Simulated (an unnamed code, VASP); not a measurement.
GaN in VASP and in the unnamed code

```
Ga N
1.0
     0.00000    2.29393    2.29393
     2.29393    0.00000    2.29393
     2.29393    2.29393    0.00000
Ga N
1 1
Direct
  0.00000 0.00000 0.00000
  0.25000 0.25000 0.25000
```

Change from the starting cell: hydrostatic strain +2.0%.

Alike in both runs: task single point; functional HSE06; k mesh 6 × 6 × 6; no spin polarisation.

|  | VASP | unnamed code |
| --- | --- | --- |
| version | VASP 6.6.1 | unnamed code |
| potentials or method | VASP PAW PBE potentials, release 64 (Ga_d, N) | plane waves, PAW |
| plane-wave cutoff (eV) | 520 | 420 |
| occupations | gaussian, width 0.01 eV | fixed |
| valence electrons in the cell | 18 | 18 |

```tsv
	VASP	unnamed code	unnamed code less VASP
gap on the k mesh at the Fermi level (eV)	2.58	2.57	-0.012
pressure (GPa)	-10.4	-10.4	-0.06
```

The unnamed code's warnings: stress exchange threshold loose, stress scf threshold loose.

Time and hardware:

- unnamed code: 12 s of wall time on 1 NVIDIA H100 GPU, with 2 threads of an AMD EPYC 7R13 (Zen 3).

Each time is that of a single run on a shared host, so it is rough. A run may also have computed things that aren't shown. The unnamed code was a development build. These times show the scale of the cost.
